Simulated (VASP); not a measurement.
Crystal: CaSe.

```
CELL_PARAMETERS angstrom
0.00000 2.96753 2.96753
2.96753 0.00000 2.96753
2.96753 2.96753 0.00000
ATOMIC_POSITIONS crystal
Ca 0.00000 0.00000 0.00000
Se 0.50000 0.50000 0.50000
```

Program: VASP 6.6.1. Alike in all runs: task single point; potentials or basis VASP PAW PBE potentials, release 64 (Ca_sv, Se); no spin polarisation; cell as given; k mesh 4 × 4 × 4; smearing gaussian 0.01 eV.

Question: Order these runs on this cell by their band gap on the k mesh, lowest first.
A. level r2SCAN; cutoff (eV) 550
B. level PBEsol; cutoff (eV) 500
C. level HSE06; cutoff (eV) 400; grid for exact exchange (PRECFOCK) Normal; share of exact exchange 0.25; screening parameter 0.2079 1/Å

Answer: B (1.94 eV), A (2.51 eV), C (3.01 eV).

Caveats: all runs use coarse meshes.

A k mesh can miss the band edges.

Run times: 3 timed runs behind this (inputs of 2 atoms) took 11 s to 8.4 min of wall time each, on one MPI rank of Intel Xeon Platinum 8259CL (Skylake/Cascade Lake). The hosts were shared with other jobs.
